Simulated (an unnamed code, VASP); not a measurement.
Two plane-wave programs on InGaAs

```
In As Ga
1.0
     4.33535    0.00000    0.00000
    -2.16768    3.75453    0.00000
     0.00000    0.00000   17.66953
In As Ga
1 1 1
Direct
  0.33333 0.66667 0.26427
  0.66667 0.33333 0.22638
  0.77778 0.22222 0.47310
```

Alike in both runs: task single point; functional PBE; dispersion D3(BJ); k mesh 6 × 6 × 1; occupations gaussian, width 0.05 eV; collinear spin.

|  | VASP | unnamed code |
| --- | --- | --- |
| version | VASP 6.6.1 | unnamed code |
| potentials or method | VASP PAW PBE potentials, release 64 (In_d, As, Ga_d) | scalar-relativistic, plane waves, PAW |
| plane-wave cutoff (eV) | 400 | 420 |
| valence electrons in the cell | 31 | 41 |

```tsv
	VASP	unnamed code	unnamed code less VASP
gap on the k mesh at the Fermi level (eV)	none	none	-
rms of the force components (eV/Å)	0.210	0.209	-0.0008
net moment per atom (μB)	0.01	0.00	-0.007
work function, face that differs most (eV)	4.58	4.57	-0.008
```

Atom by atom the forces differ by 0.002 eV/Å (rms over components). A gap of «none» marks a metal or a gap that the smearing closes. VASP's potentials hold 31 valence electrons a cell and the unnamed code's 41, so a difference there can come from the potentials and not from the codes. The unnamed code's warnings: seeded moment not kept, stability check not made.

Time and hardware:

|  | VASP | unnamed code |
| --- | --- | --- |
| wall time | not given | 29 s |
| run on | 1 core | 1 thread |
| processor | Intel Xeon 8259CL | Arm Neoverse V2 |
| launch command | `mpirun -np 1 vasp_std > vasp.out` | `dft run input.yaml --threads 1 --pin off --max-ram 3072MiB --backend cpu --events-out ev --progress --plain --runs-dir out` |

Each run was timed once on a shared host, so it is rough. A run may also have computed things that aren't shown. The unnamed code was a development build. These times show the scale of the cost.
